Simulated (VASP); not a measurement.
# SiC (P6_3mc) in VASP: single point with LDA

Aim: the single point of SiC with LDA.

All numbers are computed with VASP 6.6.1; they aren't measurements. Logs are shortened: lines on timing, memory, paths and dates and some standing lists are left out, and cuts for length are marked.

## Step 1: The cell of the first run

The structure is hexagonal, space group P6_3mc (No. 186). Conventional cell: a = 3.094 Å, b = 3.094 Å, c = 10.129 Å, α = 90.00°, β = 90.00°, γ = 120.00°. Si (site symmetry 3m) has 4 C at 1.90 Å within 2.5 Å. Within 2.5 Å of Si (site symmetry 3m) lie 4 C at 1.89 to 1.90 Å. Within 2.5 Å of C (site symmetry 3m) lie 4 Si at 1.89 to 1.90 Å. C (site symmetry 3m) has 4 Si at 1.90 Å within 2.5 Å.

## Step 2: Single point, LDA

Contents of INCAR:

```
ALGO = Normal ; EDIFF = 1E-6
ENCUT = 600 ; GGA = CA
GGA_COMPAT = F ; ISIF = 2
ISMEAR = 0 ; LASPH = T
LCHARG = F ; LREAL = Auto
LWAVE = F ; NBANDS = 86
NELM = 120 ; PREC = Accurate
SIGMA = 0.01
```

Contents of KPOINTS:

```
Automatic mesh
0
Gamma
  1 1 1
  0.25 0.25 0.25
```

Contents of POSCAR:

```
SiC
1.0
    6.1879230256      0.0000000581      0.0000000000
   -3.0939615631      5.3588985078      0.0000000000
    0.0000000000      0.0000000000     10.1287833594
Si C
16 16
Direct
    0.3333333334      0.1666666666      0.9378448628
    0.1666666666      0.3333333334      0.4378448628
    0.0000000000      0.0000000000      0.6879001277
    0.0000000000      0.0000000000      0.1879001277
    0.3333333334      0.6666666666      0.9378448628
    0.1666666666      0.8333333333      0.4378448628
    0.0000000000      0.5000000000      0.6879001277
    0.0000000000      0.5000000000      0.1879001277
    0.8333333333      0.1666666666      0.9378448628
    0.6666666666      0.3333333334      0.4378448628
    0.5000000000      0.0000000000      0.6879001277
    0.5000000000      0.0000000000      0.1879001277
    0.8333333333      0.6666666666      0.9378448628
    0.6666666666      0.8333333333      0.4378448628
    0.5000000000      0.5000000000      0.6879001277
    0.5000000000      0.5000000000      0.1879001277
    0.3333333334      0.1666666666      0.7498071209
    0.1666666666      0.3333333334      0.2498071209
    0.0000000000      0.0000000000      0.5004468886
    0.0000000000      0.0000000000      0.0004468886
    0.3333333334      0.6666666666      0.7498071209
    0.1666666666      0.8333333333      0.2498071209
    0.0000000000      0.5000000000      0.5004468886
    0.0000000000      0.5000000000      0.0004468886
    0.8333333333      0.1666666666      0.7498071209
    0.6666666666      0.3333333334      0.2498071209
    0.5000000000      0.0000000000      0.5004468886
    0.5000000000      0.0000000000      0.0004468886
    0.8333333333      0.6666666666      0.7498071209
    0.6666666666      0.8333333333      0.2498071209
    0.5000000000      0.5000000000      0.5004468886
    0.5000000000      0.5000000000      0.0004468886
```

Potentials or basis: VASP PAW LDA potentials, release 64 (Si, C).

Launch:

```sh
$ cat potpaw_LDA.64/Si/POTCAR potpaw_LDA.64/C/POTCAR > POTCAR
$ mpirun -np 1 vasp_std > vasp.out
```

OUTCAR:

```text
EDIFF = 1E-6
   ENCUT = 600
   GGA = CA
   ISIF = 2
   ISMEAR = 0
   LASPH = T
   LREAL = Auto
   NELM = 120
   PREC = Accurate

 ion  position               nearest neighbor table
   1  0.333  0.167  0.938-  28 1.90  20 1.90  32 1.90  17 1.90   9 3.09  13 3.09   5 3.09   5 3.09
                            13 3.09   9 3.09  11 3.10   3 3.10  15 3.10  12 3.10   4 3.10  16 3.10
   2  0.167  0.333  0.438-  23 1.90  31 1.90  19 1.90  18 1.90   6 3.09  14 3.09  10 3.09  10 3.09
                            14 3.09   6 3.09   8 3.10  16 3.10   4 3.10   7 3.10  15 3.10   3 3.10
   3  0.000  0.000  0.688-  25 1.89  17 1.89  29 1.89  19 1.90  11 3.09  11 3.09   7 3.09   7 3.09
                            15 3.09  15 3.09   9 3.10   1 3.10  13 3.10   6 3.10  14 3.10   2 3.10
   4  0.000  0.000  0.188-  22 1.89  30 1.89  18 1.89  20 1.90  12 3.09  12 3.09   8 3.09   8 3.09
                            16 3.09  16 3.09   6 3.10  14 3.10   2 3.10   9 3.10   1 3.10  13 3.10
   5  0.333  0.667  0.938-  32 1.90  24 1.90  28 1.90  21 1.90  13 3.09   9 3.09   1 3.09   1 3.09
                             9 3.09  13 3.09  15 3.10   7 3.10  11 3.10  16 3.10   8 3.10  12 3.10
   6  0.167  0.833  0.438-  19 1.90  23 1.90  27 1.90  22 1.90   2 3.09  10 3.09  14 3.09  14 3.09
                            10 3.09   2 3.09   4 3.10   8 3.10  12 3.10   3 3.10   7 3.10  11 3.10
   7  0.000  0.500  0.688-  29 1.89  21 1.89  25 1.89  23 1.90  15 3.09  15 3.09   3 3.09   3 3.09
                            11 3.09  11 3.09  13 3.10   5 3.10   9 3.10   2 3.10   6 3.10  10 3.10
   8  0.000  0.500  0.188-  18 1.89  22 1.89  26 1.89  24 1.90  16 3.09  16 3.09   4 3.09   4 3.09
                            12 3.09  12 3.09   2 3.10   6 3.10  10 3.10  13 3.10   5 3.10   9 3.10
   9  0.833  0.167  0.938-  20 1.90  28 1.90  24 1.90  25 1.90   1 3.09   5 3.09  13 3.09  13 3.09
[... 38 lines left out ...]
 A1 = (   6.1879230256,   0.0000000581,   0.0000000000)
 A2 = (  -3.0939615631,   5.3588985078,   0.0000000000)
 A3 = (   0.0000000000,   0.0000000000,  10.1287833594)

Analysis of symmetry for initial positions (statically):
=====================================================================
 Subroutine PRICEL returns following result:

  LATTYP: Found a hexagonal cell.
 ALAT       =     3.0939615128
 C/A-ratio  =     3.2737263594

  Lattice vectors:

 A1 = (   3.0939615128,   0.0000000290,   0.0000000000)
 A2 = (  -1.5469807816,   2.6794492539,   0.0000000000)
 A3 = (   0.0000000000,   0.0000000000,  10.1287833594)

   4 primitive cells build up your supercell.

 Routine SETGRP: Setting up the symmetry group for a
 hexagonal supercell.

 Subroutine GETGRP returns: Found 12 space group operations
 (whereof  6 operations were pure point group operations)
 out of a pool of 24 trial point group operations.

The static configuration has the point symmetry C_3v.
 The point group associated with its full space group is C_6v.

Analysis of symmetry for dynamics (positions and initial velocities):
=====================================================================
 Subroutine PRICEL returns following result:

  LATTYP: Found a hexagonal cell.
 ALAT       =     3.0939615128
 C/A-ratio  =     3.2737263594

  Lattice vectors:

 A1 = (   3.0939615128,   0.0000000290,   0.0000000000)
 A2 = (  -1.5469807816,   2.6794492539,   0.0000000000)
 A3 = (   0.0000000000,   0.0000000000,  10.1287833594)

   4 primitive cells build up your supercell.

 Routine SETGRP: Setting up the symmetry group for a
 hexagonal supercell.

 Subroutine GETGRP returns: Found 12 space group operations
 (whereof  6 operations were pure point group operations)
 out of a pool of 24 trial point group operations.

The dynamic configuration has the point symmetry C_3v.
 The point group associated with its full space group is C_6v.

 Subroutine INISYM returns: Found 12 space group operations
 (whereof  6 operations are pure point group operations),
 and found     4 'primitive' translations

----------------------------------------------------------------------------------------

                                     Primitive cell

  volume of cell :      83.9688

  direct lattice vectors                    reciprocal lattice vectors
     3.093961513  0.000000029  0.000000000     0.323210224  0.186605514  0.000000000
    -1.546980782  2.679449254  0.000000000    -0.000000004  0.373211022  0.000000000
     0.000000000  0.000000000 10.128783359     0.000000000  0.000000000  0.098728541

  length of vectors
     3.093961513  3.093961513 10.128783359     0.373211022  0.373211022  0.098728541

  position of ions in fractional coordinates (direct lattice)
     0.666666667  0.333333333  0.937844863
     0.333333333  0.666666667  0.437844863
     1.000000000  0.000000000  0.687900128
     1.000000000  0.000000000  0.187900128
     0.666666667  0.333333333  0.749807121
     0.333333333  0.666666667  0.249807121
     1.000000000  0.000000000  0.500446889
     1.000000000  0.000000000  0.000446889

  ion indices of the primitive-cell ions
   primitive index   ion index
                 1           1
                 2           2
                 3          11
                 4          12
                 5          17
                 6          18
                 7          27
                 8          28

----------------------------------------------------------------------------------------

 KPOINTS: Automatic mesh

Automatic generation of k-mesh.
 Grid dimensions read from file:
 generate k-points for:    1    1    1

 Generating k-lattice:

  Cartesian coordinates                     Fractional coordinates (reciprocal lattice)
     0.161605112  0.093302757  0.000000000     1.000000000  0.000000000  0.000000000
    -0.000000002  0.186605511  0.000000000     0.000000000  1.000000000  0.000000000
     0.000000000  0.000000000  0.098728541     0.000000000  0.000000000  1.000000000

  Length of vectors
     0.186605511  0.186605511  0.098728541

  Shift w.r.t. Gamma in fractional coordinates (k-lattice)
     0.250000000  0.250000000  0.250000000

 Subroutine IBZKPT returns following result:
 ===========================================

 Found      1 irreducible k-points:

 Following reciprocal coordinates:
            Coordinates               Weight
  0.250000  0.250000  0.250000     12.000000
   k-points           NKPTS =      1   k-points in BZ     NKDIM =      1   number of bands    NBANDS=     86
   number of dos      NEDOS =    301   number of ions     NIONS =     32
   total plane-waves  NPLWV = 210000
   dimension x,y,z NGX =    50 NGY =   50 NGZ =   84
   dimension x,y,z NGXF=   100 NGYF=  100 NGZF=  168
   ions per type =              16  16
   NGX,Y,Z   is equivalent  to a cutoff of  13.43, 13.43, 13.79 a.u.
   NGXF,Y,Z  is equivalent  to a cutoff of  26.87, 26.87, 27.57 a.u.
 SYSTEM =  unknown system
   PREC   = accura    normal or accurate (medium, high low for compatibility)
   ISTART =      0    job   : 0-new  1-cont  2-samecut
   ICHARG =      2    charge: 1-file 2-atom 10-const
   ISPIN  =      1    spin polarized calculation?
   LNONCOLLINEAR =      F non collinear calculations
   LSORBIT =      F    spin-orbit coupling
   LASPH  =      T    aspherical Exc in radial PAW
   ENCUT  =  600.0 eV  44.10 Ry    6.64 a.u.  12.36 12.36 20.23*2*pi/ulx,y,z
   NELM   =    120;   NELMIN=  2; NELMDL= -5     # of ELM steps
   EDIFF  = 0.1E-05   stopping-criterion for ELM
   LREAL  =      T    real-space projection
   EDIFFG = 0.1E-04   stopping-criterion for IOM
   NSW    =      0    number of steps for IOM
   IBRION =     -1    ionic relax: 0-MD 1-quasi-New 2-CG
   NFREE  =      0    steps in history (QN), initial steepest desc. (CG)
   ISIF   =      2    stress and relaxation
   ISYM   =      2    0-nonsym 1-usesym 2-fastsym
   POTIM  = 0.5000    time-step for ionic-motion
   TEBEG  =    0.0;   TEEND  =   0.0 temperature during run
   PSTRESS=    0.0 pullay stress
   NELECT =     128.0000    total number of electrons
   NUPDOWN=      -1.0000    fix difference up-down
   EMIN   =  10.00;   EMAX   =-10.00  energy-range for DOS
   EFERMI =   0.00;   METHOD = LEGACY
   ISMEAR =     0;   SIGMA  =   0.01  broadening in eV -4-tet -1-fermi 0-gaus
   EFERMI_NEDOS =   21; number of points for ismear=-14 and -15
   IALGO  =     38    algorithm
   IMIX   =      4    mixing-type and parameters
     AMIX     =   0.40;   BMIX     =  1.00
     AMIX_MAG =   1.60;   BMIX_MAG =  1.00
  volume/ion in A,a.u.               =      10.50        70.83
  Fermi-wavevector in a.u.,A,eV,Ry     =   1.186913  2.242940 19.167379  1.408763
  Thomas-Fermi vector in A             =   2.323076
   LORBIT       =      0    0 simple, 1 ext, 2 COOP (PROOUT), +10 PAW based schemes
   GGA     = CA    functional components
   LHFCALC =     F    Hartree Fock is set to
   AEXX    =    0.0000 exact exchange contribution
   IVDW    =     0    specifies the selected vdW correction
   LEPSILON=     F    determine dielectric tensor
   LRPA    =     F    only Hartree local field effects (RPA)
 non-spin polarized calculation
 Gauss-broadening in eV      SIGMA  =   0.01
  energy-cutoff  :      600.00
  volume of cell :      335.88
 maximum number of plane-waves:     11200
 NGX is ok and might be reduce to    50

 number of electron     127.9999998 magnetization

 Free energy of the ion-electron system (eV)
  ---------------------------------------------------
  ext. energy  EPLUGINS =         0.00000000
  ---------------------------------------------------
  free energy    TOTEN  =      -272.16997151 eV

  energy without entropy =     -272.16997151  energy(sigma->0) =     -272.16997151

 E-fermi :   7.3583     XC(G=0): -11.5039

 val. band max:        7.3108722249   @ k =   0.2500   0.2500   0.2500
 cond. band min:      11.4355545159   @ k =   0.2500   0.2500   0.2500
 fundamental gap:      4.1246822910
 Fermi energy:         7.3582528103

 k-point     1 :       0.2500    0.2500    0.2500
  band No.  band energies     occupation
      1      -6.4832      2.00000
      2      -5.8986      2.00000
      3      -5.4696      2.00000
      4      -5.4696      2.00000
      5      -4.9120      2.00000
      6      -4.9120      2.00000
[... 68 lines left out ...]
     75      13.3986      0.00000
     76      13.4846      0.00000
 [bands above 76 left out]

------------------------ aborting loop because EDIFF is reached ----------------------------------------

  FORCE on cell =-STRESS in cart. coord.  units (eV):
  Direction    XX          YY          ZZ          XY          YZ          ZX
  --------------------------------------------------------------------------------------
  -------------------------------------------------------------------------------------
  Total      -21.1741843    -21.1741843    -10.5376578     -0.0000000      0.0000000      0.0000000
  in kB     -101.0042278   -101.0042278    -50.2663043     -0.0000000      0.0000000      0.0000000
  external PRESSURE =     -84.0915866 kB  Pullay stress =       0.0000000 kB

 VOLUME and BASIS-vectors are now :
 -----------------------------------------------------------------------------
  energy-cutoff  :      600.00
  volume of cell :      335.88
      direct lattice vectors                 reciprocal lattice vectors
     6.187923026  0.000000058  0.000000000     0.161605112  0.093302757  0.000000000
    -3.093961563  5.358898508  0.000000000    -0.000000002  0.186605511  0.000000000
     0.000000000  0.000000000 10.128783359     0.000000000  0.000000000  0.098728541

 POSITION                                       TOTAL-FORCE (eV/Angst)
 -----------------------------------------------------------------------------------
      1.54698      0.89315      9.49923         0.000000      0.000000     -0.101676
     -0.00000      1.78630      4.43484        -0.000000     -0.000000     -0.101676
      0.00000      0.00000      6.96759         0.000000      0.000000     -0.141160
      0.00000      0.00000      1.90320        -0.000000      0.000000     -0.141160
     -0.00000      3.57260      9.49923         0.000000     -0.000000     -0.101676
     -1.54698      4.46575      4.43484         0.000000     -0.000000     -0.101676
[... 24 lines left out ...]
      1.54698      2.67945      5.06892        -0.000000      0.000000      0.115468
      1.54698      2.67945      0.00453        -0.000000      0.000000      0.115468
 -----------------------------------------------------------------------------------
    total drift:                                0.000000      0.000000     -0.006437

  FREE ENERGIE OF THE ION-ELECTRON SYSTEM (eV)
  ---------------------------------------------------
  free  energy   TOTEN  =      -272.1699715078 eV

  energy  without entropy=     -272.1699715078  energy(sigma->0) =     -272.16997151
```

It took 68 s on 1 thread of Intel Xeon (Emerald Rapids), shared host; peak memory 0.36 GiB.

Results:

| Quantity | Value |
| --- | --- |
| Free energy | -272.1700 eV |
| Pressure | -8.4 GPa |
| Largest force | 0.141 eV/Å |
| Band gap on the k mesh | 4.12 eV |

Forces in eV/Å, atoms in the order of the input:
```
Si   0.000  0.000 -0.102
Si   0.000  0.000 -0.102
Si   0.000  0.000 -0.141
Si   0.000  0.000 -0.141
Si   0.000  0.000 -0.102
Si   0.000  0.000 -0.102
Si   0.000  0.000 -0.141
Si   0.000  0.000 -0.141
Si   0.000  0.000 -0.102
Si   0.000  0.000 -0.102
Si   0.000  0.000 -0.141
Si   0.000  0.000 -0.141
Si   0.000  0.000 -0.102
Si   0.000  0.000 -0.102
Si   0.000  0.000 -0.141
Si   0.000  0.000 -0.141
C    0.000  0.000  0.127
C    0.000  0.000  0.127
C    0.000  0.000  0.115
C    0.000  0.000  0.115
C    0.000  0.000  0.127
C    0.000  0.000  0.127
C    0.000  0.000  0.115
C    0.000  0.000  0.115
C    0.000  0.000  0.127
C    0.000  0.000  0.127
C    0.000  0.000  0.115
C    0.000  0.000  0.115
C    0.000  0.000  0.127
C    0.000  0.000  0.127
C    0.000  0.000  0.115
C    0.000  0.000  0.115
```

Stress tensor (GPa, compression positive):
```
-10.10   0.00   0.00
  0.00 -10.10   0.00
  0.00   0.00  -5.03
```

Caveat: the k points lie up to 1.17 Å⁻¹ apart; a shifted mesh leaves out Γ, where band edges can lie.
